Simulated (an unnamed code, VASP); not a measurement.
## NaCl: VASP beside the unnamed code

The input INCAR:

```
  ALGO = Normal
  EDIFF = 1E-8
  ENCUT = 400
  GGA = PE
  GGA_COMPAT = False
  ISIF = 2
  ISMEAR = -1
  LASPH = True
  LCHARG = False
  LEFG = True
  LREAL = False
  LWAVE = False
  NBANDS = 14
  NELM = 120
  PREC = Accurate
  SIGMA = 0.02
```

KPOINTS

```
k-points
0
Gamma
  8 8 8
```

POSCAR

```
NaCl
1.0
    2.9458000000      0.0000000000      0.0000000000
    0.0000000000      2.9458000000      0.0000000000
    0.0000000000      0.0000000000      2.8600000000
Na Cl
1 1
Direct
    0.0000000000      0.0000000000      0.0000000000
    0.5000000000      0.5000000000      0.5000000000
```

Input for the unnamed code:

```yaml
crystal:
  lattice:
    - [2.9458, 0.0, 0.0]
    - [0.0, 2.9458, 0.0]
    - [0.0, 0.0, 2.86]
  atoms:
    - { symbol: Na, position: [0.0, 0.0, 0.0] }
    - { symbol: Cl, position: [0.5, 0.5, 0.5] }
kpoints:
  mp_grid: { grid: [8, 8, 8] }
scf:
  occupations: { method: fermi_dirac, width: 0.02 }
hamiltonian:
  xc: pbe
  pseudopotentials: { kind: all_electron, datasets: crystal }
output:
  forces: true
  stress: true
  eigenvalues: true
  efg: { contact_densities: true }
```

Change from the starting cell: equal xx and yy strain of +3 %, crystal datasets.

Alike in both runs: task electric field gradients; functional PBE; k mesh 8 × 8 × 8; occupations fermi-dirac, width 0.02 eV; no spin polarisation.

```csv
,VASP,unnamed code
version,VASP 6.6.1,unnamed code
potentials or method,"VASP PAW PBE potentials, release 64 (Na_pv, Cl), cutoff 400 eV","all-electron PAW with datasets made for the crystal, scalar-relativistic"
```

|  | VASP | unnamed code | unnamed code less VASP |
| --- | --- | --- | --- |
| gap on the k mesh at the Fermi level (eV) | 4.36 | 4.32 | -0.040 |
| pressure (GPa) | 51.2 | 51.3 | +0.14 |
| traceless stress, the component that is largest in VASP (GPa) | 4.65 | 4.67 | +0.025 |
| size of Vzz on the site where it differs most (V/Å²) | 16.0 | 16.4 | +0.38 |

Both programs put the cell under a high pressure, so it lies far from rest at this level. The unnamed code ran all-electron here, and VASP with PAW potentials.

How long it took:

- unnamed code: 2.5 s of wall time on 1 thread of an AMD EPYC 9B45 (Zen 5), started by `dft run input.yaml --threads 1 --pin off --max-ram 3072MiB --backend cpu --events-out ev --progress --plain --runs-dir out`.

Each time is that of a single run on a shared host, so it is rough. A run may also have computed things that aren't shown. The unnamed code was a development build. These times show the scale of the cost.
